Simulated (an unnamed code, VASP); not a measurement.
## LiMo3O4: VASP beside the unnamed code

```
Li Mo O
1.0
     4.52325    0.00000    0.00000
     0.00000    4.52325    0.00000
     0.00000    0.00000    4.52325
Li Mo O
1 3 4
Cartesian
  0.0000 0.0000 0.0000
  2.2616 0.0000 0.0000
  0.0000 2.2616 0.0000
  0.0000 0.0000 2.2616
  1.2842 1.2842 1.2842
  1.2842 3.2391 3.2391
  3.2391 3.2391 1.2842
  3.2391 1.2842 3.2391
```

Alike in both runs: functional PBE; k mesh 4 × 4 × 4; occupations gaussian, width 0.1 eV; collinear spin.

The unnamed code relaxed the structure, and its values are those at the end. VASP's run is a single point on that final structure, the one shown.

|  | VASP | unnamed code |
| --- | --- | --- |
| version | VASP 6.6.1 | unnamed code |
| potentials or method | VASP PAW PBE potentials, release 64 (Li_sv, Mo_sv, O) | scalar-relativistic, plane waves, PAW |
| plane-wave cutoff (eV) | 520 | 420 |
| valence electrons in the cell | 69 | 69 |

```csv
,VASP,unnamed code,unnamed code less VASP
gap on the k mesh at the Fermi level (eV),none,none,-
rms of the force components (eV/Å),0.016,0.000,-0.0155
net moment per atom (μB),0.00,0.00,0.000
```

A gap of «none» marks a metal or a gap that the smearing closes. The unnamed code's warnings: seeded moment not kept.

Noted on VASP's run: the cutoff is under 1.25 times that of the potentials, so the pressure is a little rough.

Time and hardware:

|  | VASP | unnamed code |
| --- | --- | --- |
| wall time | not given | 123 s |
| run on | 1 core | 1 thread |
| processor | Intel Xeon 6975P-C (Granite Rapids) | Arm Neoverse V2 |
| launch command | `mpirun -np 1 vasp_std > vasp.out` | `dft run input.yaml --threads 1 --pin off --max-ram 2560MiB --backend cpu --events-out ev --progress --plain --runs-dir out` |

Each time is that of a single run on a shared host, so it is rough. The unnamed code's time covers its whole relaxation, of 13 steps. The unnamed code was a development build.
